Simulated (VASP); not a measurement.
# FeO (rocksalt type) (Fm-3m) in VASP: a series of runs

FeO (rocksalt type) is run at these levels: PBE; tasks: electric field gradients.

All numbers are computed with VASP 6.6.1; they aren't measurements. Logs are shortened: lines on timing, memory, paths and dates and some standing lists are left out, and cuts for length are marked.

## 1. The cell of the first run

It takes space group Fm-3m (No. 225, cubic). Conventional cell: a = 4.223 Å, b = 4.223 Å, c = 4.223 Å, α = 90.00°, β = 90.00°, γ = 90.00°. Within 2.8 Å of Fe (site symmetry m-3m) lie 6 O at 2.11 Å. O (site symmetry m-3m) has 6 Fe at 2.11 Å within 2.8 Å.

## 2. Electric field gradients, PBE, collinear spin, ferromagnetic start (9.41 Å³/atom)

INCAR reads:

```
PREC = Accurate ; ENCUT = 520
EDIFF = 1E-8 ; ISMEAR = -1
SIGMA = 0.08 ; LREAL = False
LASPH = True ; NELM = 150
ALGO = Normal ; ISIF = 2
LWAVE = False ; LCHARG = False
ISPIN = 2 ; MAGMOM = 3 0
LORBIT = 11 ; LMAXMIX = 4
GGA = PE ; LEFG = True
NBANDS = 18
```

KPOINTS reads:

```
Automatic mesh
0
Gamma
  16 16 16
```

POSCAR reads:

```
FeO
1.0
    0.0000000000      2.1113397685      2.1113397685
    2.1113397685      0.0000000000      2.1113397685
    2.1113397685      2.1113397685      0.0000000000
Fe O
1 1
Direct
    0.0000000000      0.0000000000      0.0000000000
    0.5000000000      0.5000000000      0.5000000000
```

Potentials or basis: VASP PAW PBE potentials, release 64 (Fe, O).

Started as:

```sh
> cat potpaw_PBE.64/Fe/POTCAR potpaw_PBE.64/O/POTCAR > POTCAR
> mpirun -np 1 vasp_std > vasp.out
```

OUTCAR:

```text
PREC = Accurate
   ENCUT = 520
   EDIFF = 1E-8
   ISMEAR = -1
   LREAL = False
   LASPH = True
   NELM = 150
   ISIF = 2
   ISPIN = 2
   LORBIT = 11
   GGA = PE

 ion  position               nearest neighbor table
   1  0.000  0.000  0.000-   2 2.11   2 2.11   2 2.11   2 2.11   2 2.11   2 2.11
   2  0.500  0.500  0.500-   1 2.11   1 2.11   1 2.11   1 2.11   1 2.11   1 2.11

  LATTYP: Found a face centered cubic cell.
 ALAT       =     4.2226795370

  Lattice vectors:

 A1 = (   0.0000000000,   2.1113397685,   2.1113397685)
 A2 = (   2.1113397685,   0.0000000000,   2.1113397685)
 A3 = (   2.1113397685,   2.1113397685,   0.0000000000)

Analysis of symmetry for initial positions (statically):
=====================================================================
 Subroutine PRICEL returns:
 Original cell was already a primitive cell.

 Routine SETGRP: Setting up the symmetry group for a
 face centered cubic supercell.

 Subroutine GETGRP returns: Found 48 space group operations
 (whereof 48 operations were pure point group operations)
 out of a pool of 48 trial point group operations.

The static configuration has the point symmetry O_h .

Analysis of symmetry for dynamics (positions and initial velocities):
=====================================================================
 Subroutine PRICEL returns:
 Original cell was already a primitive cell.

 Routine SETGRP: Setting up the symmetry group for a
 face centered cubic supercell.

 Subroutine GETGRP returns: Found 48 space group operations
 (whereof 48 operations were pure point group operations)
 out of a pool of 48 trial point group operations.

The dynamic configuration has the point symmetry O_h .

Analysis of structural, dynamic, and magnetic symmetry:
=====================================================================
 Subroutine PRICEL returns:
 Original cell was already a primitive cell.

 Routine SETGRP: Setting up the symmetry group for a
 face centered cubic supercell.

 Subroutine GETGRP returns: Found 48 space group operations
 (whereof 48 operations were pure point group operations)
 out of a pool of 48 trial point group operations.

[... 163 lines left out ...]
      5       2.9582      1.00000
      6       2.9582      1.00000
[... 493 lines left out ...]
     17      30.0841      0.00000
     18      32.5054      0.00000

 [... further k-points ...]

 spin component 2

 k-point     1 :       0.0000    0.0000    0.0000
  band No.  band energies     occupation
      1     -13.8034      1.00000
      2       3.4529      1.00000
      3       3.4529      1.00000
      4       3.4529      1.00000
      5       6.0686      0.99996
      6       6.0689      0.99996
[... 493 lines left out ...]
     17      31.5717      0.00000
     18      33.7263      0.00000

 [... further k-points ...]

------------------------ aborting loop because EDIFF is reached ----------------------------------------

  FORCE on cell =-STRESS in cart. coord.  units (eV):
  Direction    XX          YY          ZZ          XY          YZ          ZX
  --------------------------------------------------------------------------------------
  -------------------------------------------------------------------------------------
  Total        1.5448437      1.5448437      1.5448437      0.0000000      0.0000000      0.0000000
  in kB      131.4893977    131.4893977    131.4893977      0.0000000      0.0000000      0.0000000
  external PRESSURE =     131.4893977 kB  Pullay stress =       0.0000000 kB

 VOLUME and BASIS-vectors are now :
 -----------------------------------------------------------------------------
  energy-cutoff  :      520.00
  volume of cell :       18.82
      direct lattice vectors                 reciprocal lattice vectors
     0.000000000  2.111339769  2.111339769    -0.236816455  0.236816455  0.236816455
     2.111339769  0.000000000  2.111339769     0.236816455 -0.236816455  0.236816455
     2.111339769  2.111339769  0.000000000     0.236816455  0.236816455 -0.236816455

 POSITION                                       TOTAL-FORCE (eV/Angst)
 -----------------------------------------------------------------------------------
      0.00000      0.00000      0.00000        -0.000000     -0.000000     -0.000000
      2.11134      2.11134      2.11134         0.000000      0.000000      0.000000
 -----------------------------------------------------------------------------------
    total drift:                                0.000000     -0.000000      0.000000

  FREE ENERGIE OF THE ION-ELECTRON SYSTEM (eV)
  ---------------------------------------------------
  free  energy   TOTEN  =       -14.8971152812 eV

  energy  without entropy=      -14.8688296229  energy(sigma->0) =      -14.88297245

 Electric field gradients (V/A^2)
---------------------------------------------------------------------
 ion       V_xx      V_yy      V_zz      V_xy      V_xz      V_yz
---------------------------------------------------------------------
   1       0.000     0.000    -0.000     0.000     0.000     0.000
   2      -0.000    -0.000     0.000    -0.002    -0.002    -0.002
---------------------------------------------------------------------

 Electric field gradients after diagonalization (V/A^2)
 (convention: |V_zz| > |V_xx| > |V_yy|)
----------------------------------------------------------------------
 ion       V_xx      V_yy      V_zz     asymmetry (V_yy - V_xx)/ V_zz
----------------------------------------------------------------------
   1      -0.000    -0.000     0.000       0.000
   2       0.002     0.002    -0.004       0.000
----------------------------------------------------------------------

           NMR quadrupolar parameters

 Cq : quadrupolar parameter    Cq=e*Q*V_zz/h
 eta: asymmetry parameters     (V_yy - V_xx)/ V_zz
 Q  : nuclear electric quadrupole moment in mb (millibarn)
----------------------------------------------------------------------
 ion       Cq(MHz)       eta       Q (mb)
----------------------------------------------------------------------
   1       0.000       0.000       1.000
   2      -0.000       0.000       1.000
----------------------------------------------------------------------

 total charge

# of ion       s       p       d       tot
------------------------------------------
    1        0.306   0.403   6.134   6.842
    2        1.557   3.471   0.000   5.028
--------------------------------------------------
tot          1.863   3.874   6.134  11.871

 magnetization (x)

# of ion       s       p       d       tot
------------------------------------------
    1        0.027   0.023   3.550   3.599
    2        0.032   0.279   0.000   0.311
--------------------------------------------------
tot          0.060   0.301   3.550   3.911
```

OSZICAR:

```text
N       E                     dE             d eps       ncg     rms          rms(c)
DAV:   1     0.668297408928E+02    0.66830E+02   -0.67410E+03 11362   0.913E+02
DAV:   2    -0.129690756639E+02   -0.79799E+02   -0.68277E+02 10750   0.206E+02
DAV:   3    -0.172041600156E+02   -0.42351E+01   -0.41012E+01 12168   0.505E+01
DAV:   4    -0.172338298618E+02   -0.29670E-01   -0.29653E-01 12714   0.401E+00
DAV:   5    -0.172340211893E+02   -0.19133E-03   -0.19132E-03 12238   0.333E-01    0.178E+01
DAV:   6    -0.154873029618E+02    0.17467E+01   -0.13447E+01 13880   0.543E+01    0.192E+01
DAV:   7    -0.149217092561E+02    0.56559E+00   -0.25352E+00 13458   0.313E+01    0.101E+01
DAV:   8    -0.149161263761E+02    0.55829E-02   -0.13578E-01 13290   0.423E+00    0.582E+00
DAV:   9    -0.148949359736E+02    0.21190E-01   -0.74802E-02 16454   0.428E+00    0.145E+00
DAV:  10    -0.148953256946E+02   -0.38972E-03   -0.24289E-02 14198   0.326E+00    0.383E-01
DAV:  11    -0.148970874155E+02   -0.17617E-02   -0.25768E-03 13236   0.482E-01    0.932E-02
DAV:  12    -0.148971025919E+02   -0.15176E-04   -0.60473E-05 14412   0.866E-02    0.368E-02
DAV:  13    -0.148971168751E+02   -0.14283E-04   -0.15992E-05 13752   0.491E-02    0.400E-02
DAV:  14    -0.148971154217E+02    0.14534E-05   -0.10502E-05 15352   0.571E-02    0.564E-03
DAV:  15    -0.148971152803E+02    0.14134E-06   -0.83900E-07 14312   0.984E-03    0.305E-03
DAV:  16    -0.148971152809E+02   -0.58117E-09   -0.10266E-07 12768   0.338E-03    0.153E-03
DAV:  17    -0.148971152812E+02   -0.25511E-09   -0.12918E-08 10146   0.180E-03
   1 F= -.14897115E+02 E0= -.14882972E+02  d E =-.282857E-01  mag=     3.9874
```

stdout:

```text
POSCAR found type information on POSCAR FeO
 POSCAR found :  2 types and       2 ions
 scaLAPACK will be used
 LDA part: xc-table for (Slater+PW92), standard interpolation
 POSCAR, INCAR and KPOINTS ok, starting setup
 FFT: planning ... GRIDC
 FFT: planning ... GRID_SOFT
 FFT: planning ... GRID
 WAVECAR not read
 entering main loop
ion   1

ion   2
```

Wall time 1.8 min (1 thread of Intel Xeon Platinum 8375C at 2.90GHz (Ice Lake), shared host); peak memory 0.2 GiB.

Results:

* Free energy: -14.8971 eV
* Pressure: 13.1 GPa
* Band gap on the k mesh: zero (filled and empty bands overlap)
* Net moment: 3.99 μB per cell
* Site moments: Fe +3.60; O +0.31 μB
* Largest electric field gradient by atom: under 0.05 V/Å² on every atom
* Valence electrons inside the program's atomic spheres: Fe 6.84; O 5.03

Levels at points of the mesh, in eV from the Fermi level:
Spin up:
```csv
k point,band 6,band 7,band 8,band 9,band 10,band 11,band 12,band 13
"(0.00, 0.00, 0.00)",-3.92,-3.92,-3.67,-3.67,0.46,15.69,17.58,17.58
"(0.50, 0.00, 0.00)",-3.00,-2.41,-0.12,-0.12,4.27,9.10,13.03,13.03
"(0.50, 0.50, 0.00)",-3.23,-2.70,-2.70,-2.63,5.78,9.17,11.12,15.48
```
Spin down:
```tsv
k point	band 1	band 2	band 3	band 4	band 5	band 6	band 7	band 8	band 9	band 10
(0.00, 0.00, 0.00)	-20.69	-3.43	-3.43	-3.43	-0.81	-0.81	-0.81	0.17	0.18	1.28
(0.50, 0.00, 0.00)	-19.33	-8.48	-5.51	-5.51	0.44	0.44	0.68	3.03	3.03	4.77
(0.50, 0.50, 0.00)	-19.35	-7.29	-4.68	-4.68	-2.35	0.78	0.82	0.82	1.31	7.13
```

Caveat: the cell stands under pressure; a cell with one magnetic atom can't hold antiferromagnetic order, which such compounds often take; semilocal functionals often make such compounds metallic where correlation or magnetic order opens a gap, which also shifts bond lengths. With open d or f shells a metallic result of PBE can be an artefact of self-interaction; +U or a hybrid may open a gap.

## 3. Electric field gradients, PBE, collinear spin, ferromagnetic start (9.71 Å³/atom)

This run uses another cell than the first one, of 9.71 Å³/atom.

INCAR reads:

```
PREC     = Accurate       # precision mode
ENCUT    = 520            # plane-wave cutoff, eV
EDIFF    = 1E-8           # SCF threshold, eV
ISMEAR   = -1             # smearing method
SIGMA    = 0.08           # smearing width, eV
LREAL    = F              # projectors in reciprocal space
LASPH    = T              # aspherical terms in the spheres
NELM     = 150            # most SCF steps
ALGO     = Normal         # electronic algorithm
ISIF     = 2              # what is computed and relaxed
LWAVE    = F              # write WAVECAR
LCHARG   = F              # write CHGCAR
ISPIN    = 2              # spin polarisation
MAGMOM   = 3 0            # initial moments
LORBIT   = 11             # projections on sites
LMAXMIX  = 4              # l up to which the mixer works
GGA      = PE             # functional
LEFG     = T            
NBANDS   = 18             # bands
```

KPOINTS reads:

```
regular mesh
0
Gamma
  16 16 16
```

POSCAR reads:

```
FeO
1.0
    0.0000000000      2.1331878732      2.1331878732
    2.1331878732      0.0000000000      2.1331878732
    2.1331878732      2.1331878732      0.0000000000
Fe O
1 1
Direct
    0.0000000000      0.0000000000      0.0000000000
    0.5000000000      0.5000000000      0.5000000000
```

Potentials or basis: VASP PAW PBE potentials, release 64 (Fe, O).

Started as:

```sh
> cat potpaw_PBE.64/Fe/POTCAR potpaw_PBE.64/O/POTCAR > POTCAR
> mpirun -np 1 vasp_std > vasp.out
```

OUTCAR:

```text
PREC = Accurate
   ENCUT = 520
   EDIFF = 1E-8
   ISMEAR = -1
   LREAL = F
   LASPH = T
   NELM = 150
   ISIF = 2
   ISPIN = 2
   LORBIT = 11
   GGA = PE

 ion  position               nearest neighbor table
   1  0.000  0.000  0.000-   2 2.13   2 2.13   2 2.13   2 2.13   2 2.13   2 2.13
   2  0.500  0.500  0.500-   1 2.13   1 2.13   1 2.13   1 2.13   1 2.13   1 2.13

  LATTYP: Found a face centered cubic cell.
 ALAT       =     4.2663757464

  Lattice vectors:

[... 1252 lines left out ...]
---------------------------------------------------------------------

 Electric field gradients after diagonalization (V/A^2)
 (convention: |V_zz| > |V_xx| > |V_yy|)
----------------------------------------------------------------------
 ion       V_xx      V_yy      V_zz     asymmetry (V_yy - V_xx)/ V_zz
----------------------------------------------------------------------
   1       0.001     0.001    -0.001       0.000
   2       0.002     0.002    -0.004       0.000
----------------------------------------------------------------------

           NMR quadrupolar parameters

 Cq : quadrupolar parameter    Cq=e*Q*V_zz/h
 eta: asymmetry parameters     (V_yy - V_xx)/ V_zz
 Q  : nuclear electric quadrupole moment in mb (millibarn)
----------------------------------------------------------------------
 ion       Cq(MHz)       eta       Q (mb)
----------------------------------------------------------------------
   1      -0.000       0.000       1.000
   2      -0.000       0.000       1.000
----------------------------------------------------------------------

 total charge

# of ion       s       p       d       tot
------------------------------------------
    1        0.296   0.380   6.109   6.785
    2        1.557   3.454   0.000   5.011
--------------------------------------------------
tot          1.853   3.834   6.109  11.796

 magnetization (x)

# of ion       s       p       d       tot
------------------------------------------
    1        0.027   0.022   3.562   3.611
    2        0.031   0.276   0.000   0.307
--------------------------------------------------
tot          0.058   0.298   3.562   3.918
```

Wall time 98 s (1 thread of Intel Xeon Platinum 8375C at 2.90GHz (Ice Lake), shared host); peak memory 0.2 GiB.

What came out:

| Property | Result |
| --- | --- |
| Free energy | -14.9332 eV |
| Pressure | 6.2 GPa |
| Band gap on the k mesh | zero (filled and empty bands overlap) |
| Net moment | 4.00 μB per cell |
| Site moments | Fe +3.61; O +0.31 μB |
| Largest electric field gradient by atom | under 0.05 V/Å² on every atom |
| Valence electrons inside the program's atomic spheres | Fe 6.79; O 5.01 |

Caveat: the cell stands under pressure; a cell with one magnetic atom can't hold antiferromagnetic order, which such compounds often take; semilocal functionals often make such compounds metallic where correlation or magnetic order opens a gap, which also shifts bond lengths.
